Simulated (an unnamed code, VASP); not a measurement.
# BiTe: VASP beside the unnamed code

```xyz
2
Lattice="0.0000 3.3321 3.2350 3.3321 0.0000 3.2350 3.3321 3.3321 0.0000" Properties=species:S:1:pos:R:3 pbc="T T T"
Bi    0.0000    0.0000    0.0000
Te    3.3321    3.3321    3.2350
```

Change from the starting cell: strain +0.030 along x and y, +0.000 along z, atoms carried along.

Alike in both runs: task single point; functional r2SCAN; k mesh 14 × 14 × 14; occupations gaussian, width 0.15 eV; no spin polarisation.

|  | VASP | unnamed code |
| --- | --- | --- |
| version | VASP 6.6.1 | unnamed code |
| potentials or method | VASP PAW PBE potentials, release 64 (Bi_d, Te) | scalar-relativistic, plane waves, PAW |
| plane-wave cutoff (eV) | 520 | 500 |
| valence electrons in the cell | 21 | 31 |

|  | VASP | unnamed code | unnamed code less VASP |
| --- | --- | --- | --- |
| gap on the k mesh at the Fermi level (eV) | none | none | - |
| pressure (GPa) | -2.6 | -2.6 | +0.03 |
| traceless stress, the component that is largest in VASP (GPa) | 1.34 | 1.33 | -0.003 |

VASP's potentials were made for PBE, not for r2SCAN. A gap of «none» marks a metal or a gap that the smearing closes. VASP's potentials hold 21 valence electrons a cell and the unnamed code's 31, so a difference there can come from the potentials and not from the codes.

Spin-orbit coupling is off throughout.

Time and hardware:

|  | VASP | unnamed code |
| --- | --- | --- |
| wall time | not given | 43 s |
| run on | 1 core | 1 thread |
| processor | Intel Xeon 6975P-C (Granite Rapids) | Arm Neoverse V1 |
| launch command | `mpirun -np 1 vasp_std > vasp.out` | `dft run input.yaml --threads 1 --pin off --max-ram 2560MiB --backend cpu --events-out ev --progress --plain --runs-dir out` |

Each time is that of a single run on a host shared with other jobs, which can slow it. A run may also have computed things that aren't shown. The unnamed code was a development build. These times show the scale of the cost.
